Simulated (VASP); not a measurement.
Set up this calculation in VASP 6.6.1, as the native input.

| Property | Result |
| --- | --- |
| Task | single point |
| Functional | r2SCAN |
| Potentials or basis | VASP PAW PBE potentials, release 64 (W_sv, S) |
| Cutoff | 520 eV |
| k mesh | 12 × 12 × 1 |
| Occupations | gaussian, width 0.01 eV |
| Spin | no spin polarisation |
| Dipole correction | yes |
| Further INCAR settings | ALGO = Normal; EDIFF = 1e-06; NBANDS = 20 |

The system is WS2, a slab with vacuum.

```
W S
1.0
     3.11670    0.00000    0.00000
    -1.55835    2.69915    0.00000
     0.00000    0.00000   30.83257
W S
1 2
Cartesian
  0.0000 1.7994 9.0000
  1.5584 0.8997 10.5815
  1.5584 0.8997 7.4185
```

This cell differs from its parent crystal: strain -2.0%.

The input as run:

POSCAR

```
WS2
1.0
    3.1167048096      0.0000000000      0.0000000000
   -1.5583524048      2.6991455412      0.0000000000
    0.0000000000      0.0000000000     30.8325707176
W S
1 2
Direct
    0.3333333333      0.6666666667      0.2918991116
    0.6666666667      0.3333333333      0.3431909573
    0.6666666667      0.3333333333      0.2406072659
```

INCAR.step1

```
SYSTEM = WS2
ALGO = Normal
DIPOL = 0.5 0.5 0.292
EDIFF = 1E-4
ENCUT = 520
GGA = PE
IDIPOL = 3
ISMEAR = 0
LASPH = .TRUE.
LCHARG = .FALSE.
LDIPOL = .TRUE.
LREAL = .FALSE.
LWAVE = .TRUE.
NBANDS = 20
NELM = 100
PREC = Accurate
SIGMA = 0.01
```

INCAR.step2

```
SYSTEM = WS2
ALGO = Normal
DIPOL = 0.5 0.5 0.292
EDIFF = 1E-6
ENCUT = 520
IDIPOL = 3
ISIF = 2
ISMEAR = 0
ISTART = 1
LASPH = .TRUE.
LCHARG = .FALSE.
LDIPOL = .TRUE.
LMIXTAU = .TRUE.
LREAL = .FALSE.
LWAVE = .FALSE.
METAGGA = R2SCAN
NBANDS = 20
NELM = 100
PREC = Accurate
SIGMA = 0.01
```

KPOINTS

```
k-points
0
G
  12 12 1
  0 0 0
```

Potentials or basis: VASP PAW PBE potentials, release 64 (W_sv, S).

Command:

```bash
$ cat potpaw_PBE.64/W_sv/POTCAR potpaw_PBE.64/S/POTCAR > POTCAR
$ cp INCAR.step1 INCAR
$ mpirun -np 1 vasp_std > vasp.out
$ cp INCAR.step2 INCAR
$ mpirun -np 1 vasp_std > vasp.out
```

It gave:

```json
{
 "Largest force": "0.028 eV/Å",
 "Band gap on the k mesh": "2.12 eV (least direct gap 2.24 eV)"
}
```

Caveat: the cell differs from its parent crystal (strain -2.0%); the PAW data sets were made with another functional, which shifts forces and pressure a little; spin-orbit coupling is left out, which moves the levels of the heavy elements.

It took 19 min on 1 thread of AMD EPYC 7R13, with other jobs on the host, peak memory 0.44 GiB.
